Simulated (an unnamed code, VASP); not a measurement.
## One calculation of HfB2, two programs

```xyz
6
Lattice="4.5860 0.0000 0.0000 0.0000 4.5860 0.0000 0.0000 0.0000 4.0619" Properties=species:S:1:pos:R:3 pbc="T T T"
Hf    2.2930    2.2930    2.0309
Hf    0.0000    0.0000    0.0000
B     0.8907    0.8907    2.0309
B     3.6953    3.6953    2.0309
B     3.6953    0.8907    2.0309
B     0.8907    3.6953    2.0309
```

Alike in both runs: task relaxation of cell and atoms; functional PBE; k mesh 4 × 4 × 4; occupations gaussian, width 0.1 eV; no spin polarisation.

|  | VASP | unnamed code |
| --- | --- | --- |
| version | VASP 6.6.1 | unnamed code |
| potentials or method | VASP PAW PBE potentials, release 64 (Hf_pv, B), cutoff 600 eV | scalar-relativistic, plane waves, PAW |
| valence electrons in the cell | 32 | 64 |

VASP gave:

| Property | Result |
| --- | --- |
| gap on the k mesh at the Fermi level, each at its own relaxed structure (eV) | none |
| relaxed volume (Å³/atom) | 17.03 |
| relaxed cell length with the largest relative difference (Å) | 4.976 |

Task: Estimate the unnamed code's values.

Result: gap on the k mesh at the Fermi level, each at its own relaxed structure (eV): none; relaxed volume (Å³/atom): 17.01; relaxed cell length with the largest relative difference (Å): 4.973.

A gap of «none» marks a metal or a gap that the smearing closes. VASP's potentials hold 32 valence electrons a cell and the unnamed code's 64, so a difference there can come from the potentials and not from the codes.

The k mesh is coarse, so the values compare programs but aren't converged. Spin-orbit coupling is off throughout. Noted on VASP's run: the volume moved by over 15 %.

Cost of the runs:

|  | VASP | unnamed code |
| --- | --- | --- |
| wall time | not given | 31 s |
| run on | 1 core | 1 thread |
| processor | Intel Xeon 6975P-C (Granite Rapids) | Arm Neoverse V1 |
| launch command | `mpirun -np 1 vasp_std > vasp.out` | `dft run input.yaml --threads 1 --pin off --max-ram 2560MiB --backend cpu --events-out ev --progress --plain --runs-dir out` |

Each time is that of a single run on a host shared with other jobs, which can slow it. The unnamed code's time covers its whole relaxation, of 7 steps. The unnamed code was a development build. These times show the scale of the cost.
